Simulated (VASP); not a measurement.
## Sc: single point with PBEsol+D3(BJ)

The system is Sc, a slab with vacuum.

```
Sc
1.0
     3.12363    0.00000    0.00000
    -1.56181    2.70514    0.00000
     0.00000    0.00000   32.55891
Sc
6
Direct
  0.66667 0.33333 0.21499
  0.33333 0.66667 0.29291
  0.66667 0.33333 0.37154
  0.33333 0.66667 0.44960
  0.66667 0.33333 0.52758
  0.33333 0.66667 0.60550
```

* Program: VASP 6.6.1
* Task: single point
* Functional: PBEsol
* Dispersion: D3(BJ)
* Potentials or basis: VASP PAW PBE potentials, release 64 (Sc_sv)
* Cutoff: 400 eV
* k mesh: 12 × 12 × 1
* Occupations: methfessel-paxton, width 0.1 eV
* Spin: no spin polarisation
* Dipole correction: yes
* Further INCAR settings: ALGO = Normal; EDIFF = 1e-06; NBANDS = 42; NELMDL = -8

* Largest force: 0.063 eV/Å
* Band gap on the k mesh: zero (bands 33 and 34 overlap by 0.69 eV)
* Dispersion energy per atom: -0.373 eV

Forces in eV/Å, atoms in the order of the input:
```
Sc   0.000  0.000  0.000
Sc   0.000  0.000 -0.012
Sc   0.000  0.000  0.006
Sc   0.000  0.000 -0.059
Sc   0.000  0.000  0.063
Sc   0.000  0.000  0.002
```

Levels at points of the mesh, in eV from the Fermi level:
| k point | band 30 | band 31 | band 32 | band 33 | band 34 | band 35 | band 36 | band 37 |
| --- | --- | --- | --- | --- | --- | --- | --- | --- |
| (0.00, 0.00, 0.00) | -2.09 | 0.02 | 0.02 | 0.55 | 0.61 | 0.93 | 1.34 | 1.58 |
| (0.50, 0.00, 0.00) | -1.27 | -0.77 | -0.49 | -0.19 | -0.14 | -0.09 | 0.63 | 0.67 |

Wall time 8.6 min on 1 thread of Intel Xeon 8481C, with other jobs on the host, peak memory 0.34 GiB.

Caveat: the PAW data sets were made with another functional, which shifts forces and pressure a little.
